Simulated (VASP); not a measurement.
Pd4Pt: single point with PBE

Pd4Pt:

```
CELL_PARAMETERS angstrom
4.37105 0.00000 0.00000
-2.18553 3.78544 0.00000
0.00000 0.00000 5.31714
ATOMIC_POSITIONS crystal
Pd 0.00000 0.00000 0.74644
Pd 0.00000 0.00000 0.25356
Pd 0.33333 0.66667 0.50000
Pd 0.66667 0.33333 0.00000
Pt 0.33333 0.66667 0.00000
```

The cell was generated, and may not be a known phase.

- Program: VASP 6.6.1
- Task: single point
- Functional: PBE
- Potentials or basis: VASP PAW PBE potentials, release 64 (Pd, Pt)
- Cutoff: 520 eV
- k mesh: 12 × 12 × 6
- Occupations: gaussian, width 0.1 eV
- Spin: no spin polarisation

The pressure is -0.3 GPa. The band gap on the k mesh is zero (bands 25 and 26 overlap by 0.47 eV).

Levels at points of the mesh, in eV from the Fermi level:
```csv
k point,band 22,band 23,band 24,band 25,band 26,band 27,band 28,band 29
"(0.00, 0.00, 0.00)",-0.49,-0.28,-0.28,0.09,0.09,2.65,3.22,7.13
"(0.50, 0.00, 0.00)",-0.20,-0.02,0.02,0.10,0.13,0.43,2.14,3.25
"(0.00, 0.00, 0.50)",-0.74,-0.74,-0.30,-0.30,-0.17,-0.17,8.03,8.24
"(0.50, 0.00, 0.50)",-0.98,-0.95,-0.09,0.06,0.22,1.18,1.29,1.43
```

Run time: 4.5 min on 1 thread of AMD EPYC 7R43 64-Core Processor (Zen 3), with other jobs on the host, peak memory 0.31 GiB.

Caveat: spin-orbit coupling is left out, which moves the levels of the heavy elements.
